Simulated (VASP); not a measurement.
# Mg2ZnO3 (P1) in VASP: single point with r2SCAN

Aim: the single point of Mg2ZnO3 with r2SCAN.

Everything below comes from runs of VASP 6.6.1. Logs are shortened: lines on timing, memory, paths and dates and some standing lists are left out, and cuts for length are marked.

### 1 The cell of the first run

The typed cell holds 6 atoms: a = 3.033 Å, b = 3.033 Å, c = 7.403 Å, α = 90.00°, β = 90.00°, γ = 120.00°.

### 2 Single point, r2SCAN

POSCAR

```
Mg2ZnO3
1.0
    3.0329990000      0.0000000000      0.0000000000
   -1.5164990000      2.6266540000      0.0000000000
    0.0000000000      0.0000000000      7.4033160000
Mg Zn O
2 1 3
Direct
    0.3333333333      0.6666666667      0.6658000000
    0.6336959997      0.3333333333      0.3342000000
    0.0000000000      0.0000000000      0.0000000000
    0.3333333333      0.6666666667      0.1726190000
    0.6666666667      0.3333333333      0.8273810000
    0.0000000000      0.0000000000      0.5000000000
```

INCAR.step1

```
SYSTEM = Mg2ZnO3
PREC = Accurate
ENCUT = 660
ISMEAR = 0
SIGMA = 0.01
LREAL = .FALSE.
LASPH = .TRUE.
NELM = 120
NBANDS = 26
GGA = PE
ALGO = Normal
EDIFF = 1E-5
LWAVE = .TRUE.
LCHARG = .FALSE.
GGA_COMPAT = .FALSE.
```

INCAR.step2

```
SYSTEM = Mg2ZnO3
PREC = Accurate
ENCUT = 660
EDIFF = 1E-6
ISMEAR = 0
SIGMA = 0.01
LREAL = .FALSE.
LASPH = .TRUE.
NELM = 120
ALGO = Normal
ISIF = 2
LWAVE = .FALSE.
LCHARG = .TRUE.
METAGGA = R2SCAN
LMIXTAU = .TRUE.
LELF = .TRUE.
LVHAR = .TRUE.
NBANDS = 26
ISTART = 1
GGA_COMPAT = .FALSE.
```

KPOINTS

```
regular mesh
0
G
  12 12 4
  0 0 0
```

Potentials or basis: VASP PAW PBE potentials, release 64 (Mg, Zn, O).

Command:

```
cat potpaw_PBE.64/Mg/POTCAR potpaw_PBE.64/Zn/POTCAR potpaw_PBE.64/O/POTCAR > POTCAR
cp INCAR.step1 INCAR
mpirun -np 1 vasp_std > vasp.out
cp INCAR.step2 INCAR
mpirun -np 1 vasp_std > vasp.out
```

OUTCAR:

```text
SYSTEM = Mg2ZnO3
   PREC = Accurate
   ENCUT = 660
   EDIFF = 1E-6
   ISMEAR = 0
   LREAL = .FALSE.
   LASPH = .TRUE.
   NELM = 120
   ISIF = 2
   METAGGA = R2SCAN
   ISTART = 1

 ion  position               nearest neighbor table
   1  0.333  0.667  0.666-   5 2.12   5 2.12   5 2.12   6 2.14   6 2.14   6 2.14   2 2.97   2 3.02
                             3 3.03   3 3.03   3 3.03   2 3.07
   2  0.634  0.333  0.334-   4 2.05   6 2.07   4 2.12   6 2.14   4 2.19   6 2.21   1 2.97   3 2.98
                             1 3.02   3 3.03   1 3.07   3 3.08
   3  0.000  0.000  0.000-   4 2.17   5 2.17   4 2.17   5 2.17   5 2.17   4 2.17   2 2.98   1 3.03
                             1 3.03   1 3.03   2 3.03   2 3.08
   4  0.333  0.667  0.173-   2 2.05   2 2.12   3 2.17   3 2.17   3 2.17   2 2.19
   5  0.667  0.333  0.827-   1 2.12   1 2.12   1 2.12   3 2.17   3 2.17   3 2.17
   6  0.000  0.000  0.500-   2 2.07   1 2.14   1 2.14   1 2.14   2 2.14   2 2.21

  LATTYP: Found a hexagonal cell.
 ALAT       =     3.0329990000
 C/A-ratio  =     2.4409226643

  Lattice vectors:

 A1 = (   3.0329990000,   0.0000000000,   0.0000000000)
 A2 = (  -1.5164990000,   2.6266540000,   0.0000000000)
 A3 = (   0.0000000000,   0.0000000000,   7.4033160000)

Analysis of symmetry for initial positions (statically):
=====================================================================
 Subroutine PRICEL returns:
 Original cell was already a primitive cell.

 Routine SETGRP: Setting up the symmetry group for a
 hexagonal supercell.

 Subroutine GETGRP returns: Found  1 space group operations
 (whereof  1 operations were pure point group operations)
 out of a pool of 24 trial point group operations.

The static configuration has the point symmetry C_1 .

Analysis of symmetry for dynamics (positions and initial velocities):
=====================================================================
 Subroutine PRICEL returns:
 Original cell was already a primitive cell.

 Routine SETGRP: Setting up the symmetry group for a
 hexagonal supercell.

 Subroutine GETGRP returns: Found  1 space group operations
 (whereof  1 operations were pure point group operations)
 out of a pool of 24 trial point group operations.

The dynamic configuration has the point symmetry C_1 .

 Subroutine INISYM returns: Found  1 space group operations
 (whereof  1 operations are pure point group operations),
 and found     1 'primitive' translations

----------------------------------------------------------------------------------------

                                     Primitive cell

  volume of cell :      58.9795

  direct lattice vectors                    reciprocal lattice vectors
     3.032999000  0.000000000  0.000000000     0.329706670  0.190356185  0.000000000
    -1.516499000  2.626654000  0.000000000     0.000000000  0.380712496  0.000000000
     0.000000000  0.000000000  7.403316000     0.000000000  0.000000000  0.135074607

  length of vectors
     3.032999000  3.032998591  7.403316000     0.380712444  0.380712496  0.135074607

  position of ions in fractional coordinates (direct lattice)
     0.333333333  0.666666667  0.665800000
     0.633696000  0.333333333  0.334200000
     0.000000000  0.000000000  0.000000000
     0.333333333  0.666666667  0.172619000
     0.666666667  0.333333333  0.827381000
     0.000000000  0.000000000  0.500000000

  ion indices of the primitive-cell ions
   primitive index   ion index
                 1           1
                 2           2
                 3           3
                 4           4
                 5           5
                 6           6

----------------------------------------------------------------------------------------

 KPOINTS: regular mesh

Automatic generation of k-mesh.
 Grid dimensions read from file:
 generate k-points for:   12   12    4

 Generating k-lattice:

  Cartesian coordinates                     Fractional coordinates (reciprocal lattice)
     0.027475556  0.015863015  0.000000000     0.083333333  0.000000000  0.000000000
     0.000000000  0.031726041  0.000000000     0.000000000  0.083333333  0.000000000
     0.000000000  0.000000000  0.033768652     0.000000000  0.000000000  0.250000000

  Length of vectors
     0.031726037  0.031726041  0.033768652

  Shift w.r.t. Gamma in fractional coordinates (k-lattice)
     0.000000000  0.000000000  0.000000000

 Subroutine IBZKPT returns following result:
 ===========================================

 Found    292 irreducible k-points:

 Following reciprocal coordinates:
            Coordinates               Weight
  0.000000  0.000000  0.000000      1.000000
  0.083333  0.000000  0.000000      2.000000
  0.000000  0.083333  0.000000      2.000000
 -0.083333  0.083333  0.000000      2.000000
  0.166667  0.000000  0.000000      2.000000
  0.000000  0.166667  0.000000      2.000000
[... 16 lines left out ...]
  0.166667  0.083333  0.000000      2.000000
 -0.083333  0.250000  0.000000      2.000000
 [... further k-points ...]
   k-points           NKPTS =    292   k-points in BZ     NKDIM =    292   number of bands    NBANDS=     26
   number of dos      NEDOS =    301   number of ions     NIONS =      6
   total plane-waves  NPLWV =  50176
   dimension x,y,z NGX =    28 NGY =   28 NGZ =   64
   dimension x,y,z NGXF=    56 NGYF=   56 NGZF=  128
   ions per type =               2   1   3
   NGX,Y,Z   is equivalent  to a cutoff of  15.35, 15.35, 14.37 a.u.
   NGXF,Y,Z  is equivalent  to a cutoff of  30.69, 30.69, 28.74 a.u.
 SYSTEM =  Mg2ZnO3
   PREC   = accura    normal or accurate (medium, high low for compatibility)
   ISTART =      1    job   : 0-new  1-cont  2-samecut
   ICHARG =      0    charge: 1-file 2-atom 10-const
   ISPIN  =      1    spin polarized calculation?
   LNONCOLLINEAR =      F non collinear calculations
   LSORBIT =      F    spin-orbit coupling
   LASPH  =      T    aspherical Exc in radial PAW
   ENCUT  =  660.0 eV  48.51 Ry    6.96 a.u.   6.35  6.35 15.51*2*pi/ulx,y,z
   NELM   =    120;   NELMIN=  2; NELMDL=  0     # of ELM steps
   EDIFF  = 0.1E-05   stopping-criterion for ELM
   LREAL  =      F    real-space projection
   EDIFFG = 0.1E-04   stopping-criterion for IOM
   NSW    =      0    number of steps for IOM
   IBRION =     -1    ionic relax: 0-MD 1-quasi-New 2-CG
   NFREE  =      0    steps in history (QN), initial steepest desc. (CG)
   ISIF   =      2    stress and relaxation
   ISYM   =      2    0-nonsym 1-usesym 2-fastsym
   POTIM  = 0.5000    time-step for ionic-motion
   TEBEG  =    0.0;   TEEND  =   0.0 temperature during run
   PSTRESS=    0.0 pullay stress
   NELECT =      34.0000    total number of electrons
   NUPDOWN=      -1.0000    fix difference up-down
   EMIN   =  10.00;   EMAX   =-10.00  energy-range for DOS
   EFERMI =   0.00;   METHOD = LEGACY
   ISMEAR =     0;   SIGMA  =   0.01  broadening in eV -4-tet -1-fermi 0-gaus
   EFERMI_NEDOS =   21; number of points for ismear=-14 and -15
   IALGO  =     38    algorithm
   IMIX   =      4    mixing-type and parameters
     AMIX     =   0.40;   BMIX     =  1.00
     AMIX_MAG =   1.60;   BMIX_MAG =  1.00
  volume/ion in A,a.u.               =       9.83        66.34
  Fermi-wavevector in a.u.,A,eV,Ry     =   1.362492  2.574737 25.257648  1.856385
  Thomas-Fermi vector in A             =   2.488977
   LORBIT       =      0    0 simple, 1 ext, 2 COOP (PROOUT), +10 PAW based schemes
   METAGGA = R2SCAN    functional components
   LHFCALC =     F    Hartree Fock is set to
   AEXX    =    0.0000 exact exchange contribution
   IVDW    =     0    specifies the selected vdW correction
   LEPSILON=     F    determine dielectric tensor
   LRPA    =     F    only Hartree local field effects (RPA)
 non-spin polarized calculation
 Gauss-broadening in eV      SIGMA  =   0.01
  energy-cutoff  :      660.00
  volume of cell :       58.98
 maximum number of plane-waves:      2288
 NGX is ok and might be reduce to    28

 number of electron      34.0000010 magnetization

 Free energy of the ion-electron system (eV)
  ---------------------------------------------------
  ext. energy  EPLUGINS =         0.00000000
  ---------------------------------------------------
  free energy    TOTEN  =       -50.21444637 eV

  energy without entropy =      -50.21444637  energy(sigma->0) =      -50.21444637

 E-fermi :   2.5506     XC(G=0): -11.9077

 val. band max:        2.4120055401   @ k =   0.0000   0.0000   0.5000
 cond. band min:       5.9771837672   @ k =   0.0000   0.0000   0.0000
 fundamental gap:      3.5651782271
 Fermi energy:         2.5505707626

 k-point     1 :       0.0000    0.0000    0.0000
  band No.  band energies     occupation
      1     -16.1018      2.00000
      2     -15.3352      2.00000
      3     -15.0990      2.00000
      4      -3.0898      2.00000
      5      -2.3858      2.00000
      6      -2.3773      2.00000
[... 18 lines left out ...]
     25      19.0165      0.00000
     26      19.0291      0.00000

 k-point     2 :       0.0833    0.0000    0.0000
  band No.  band energies     occupation
      1     -16.0411      2.00000
      2     -15.3025      2.00000
      3     -15.0638      2.00000
      4      -3.0200      2.00000
      5      -2.4714      2.00000
      6      -2.3628      2.00000
[... 18 lines left out ...]
     25      18.2044      0.00000
     26      18.9152      0.00000

 k-point     3 :       0.0000    0.0833    0.0000
  band No.  band energies     occupation
      1     -16.0411      2.00000
      2     -15.3024      2.00000
      3     -15.0638      2.00000
      4      -3.0201      2.00000
      5      -2.4751      2.00000
      6      -2.3587      2.00000
[... 572 lines left out ...]
 k-point    23 :       0.1667    0.0833    0.0000
  band No.  band energies     occupation
      1     -15.7113      2.00000
      2     -15.1334      2.00000
      3     -14.8826      2.00000
      4      -2.7446      2.00000
      5      -2.6372      2.00000
      6      -2.3023      2.00000
[... 18 lines left out ...]
     25      16.6364      0.00000
     26      18.2868      0.00000

 k-point    24 :      -0.0833    0.2500    0.0000
  band No.  band energies     occupation
      1     -15.7113      2.00000
      2     -15.1333      2.00000
      3     -14.8826      2.00000
      4      -2.7483      2.00000
      5      -2.6398      2.00000
      6      -2.3026      2.00000
[... 18 lines left out ...]
     25      16.5495      0.00000
     26      18.2812      0.00000

 [... further k-points ...]

------------------------ aborting loop because EDIFF is reached ----------------------------------------

  FORCE on cell =-STRESS in cart. coord.  units (eV):
  Direction    XX          YY          ZZ          XY          YZ          ZX
  --------------------------------------------------------------------------------------
  -------------------------------------------------------------------------------------
  Total       -2.5811380     -2.6740257     -2.4716637     -0.0817428     -0.0881159      0.0229763
  in kB      -70.1165259    -72.6398154    -67.1426588     -2.2205399     -2.3936658      0.6241513
  external PRESSURE =     -69.9663334 kB  Pullay stress =       0.0000000 kB

 VOLUME and BASIS-vectors are now :
 -----------------------------------------------------------------------------
  energy-cutoff  :      660.00
  volume of cell :       58.98
      direct lattice vectors                 reciprocal lattice vectors
     3.032999000  0.000000000  0.000000000     0.329706670  0.190356185  0.000000000
    -1.516499000  2.626654000  0.000000000     0.000000000  0.380712496  0.000000000
     0.000000000  0.000000000  7.403316000     0.000000000  0.000000000  0.135074607

 POSITION                                       TOTAL-FORCE (eV/Angst)
 -----------------------------------------------------------------------------------
      0.00000      1.75110      4.92913        -0.031457      0.003417     -0.020296
      1.41650      0.87555      2.47419         0.531173     -0.007402      0.027967
      0.00000      0.00000      0.00000        -0.027788     -0.003512     -0.001921
      0.00000      1.75110      1.27795        -0.247988      0.047649     -0.103338
      1.51650      0.87555      6.12536        -0.004428     -0.000115      0.047924
      0.00000      0.00000      3.70166        -0.219513     -0.040037      0.049664
 -----------------------------------------------------------------------------------
    total drift:                                0.001687     -0.000015      0.000212

  FREE ENERGIE OF THE ION-ELECTRON SYSTEM (eV)
  ---------------------------------------------------
  free  energy   TOTEN  =       -50.2144463680 eV

  energy  without entropy=      -50.2144463680  energy(sigma->0) =      -50.21444637
```

Run time: 46 min. Hardware: 1 thread of Oxide Virtual Turin-like, shared host; peak memory 0.66 GiB.

What came out:

```
Free energy            : -50.2144 eV
Pressure               : -7.0 GPa
Largest force          : 0.532 eV/Å
Band gap on the k mesh : 3.57 eV (least direct gap 3.64 eV)
```

Forces in eV/Å, atoms in the order of the input:
```
Mg  -0.031  0.003 -0.020
Mg   0.531 -0.007  0.028
Zn  -0.028 -0.004 -0.002
O   -0.248  0.048 -0.103
O   -0.004  0.000  0.048
O   -0.220 -0.040  0.050
```

Levels at points of the mesh, in eV from the valence-band top:
```tsv
k point	band 13	band 14	band 15	band 16	band 17	band 18	band 19	band 20	band 21	band 22
(0.00, 0.00, 0.00)	-0.49	-0.48	-0.43	-0.13	-0.08	3.57	7.11	7.42	12.18	12.85
(0.50, 0.00, 0.00)	-1.90	-1.66	-1.15	-0.74	-0.41	7.24	8.22	9.46	10.53	12.08
(0.00, 0.50, 0.00)	-1.88	-1.67	-1.18	-0.74	-0.39	7.22	8.22	9.49	10.54	12.01
(0.50, 0.50, 0.00)	-1.87	-1.68	-1.22	-0.75	-0.37	7.21	8.22	9.54	10.54	11.95
(0.00, 0.00, 0.50)	-0.77	-0.75	-0.68	-0.03	0.00	4.58	6.00	7.69	12.42	13.95
(0.50, 0.00, 0.50)	-1.92	-1.80	-1.33	-0.32	-0.27	7.43	7.50	9.94	11.20	11.60
(0.00, 0.50, 0.50)	-1.93	-1.78	-1.36	-0.31	-0.27	7.43	7.49	9.96	11.23	11.60
(0.50, 0.50, 0.50)	-1.93	-1.76	-1.40	-0.29	-0.27	7.42	7.50	9.98	11.25	11.62
```

Caveat: the cell stands under tension; the PAW data sets were made with another functional, which shifts forces and pressure a little.
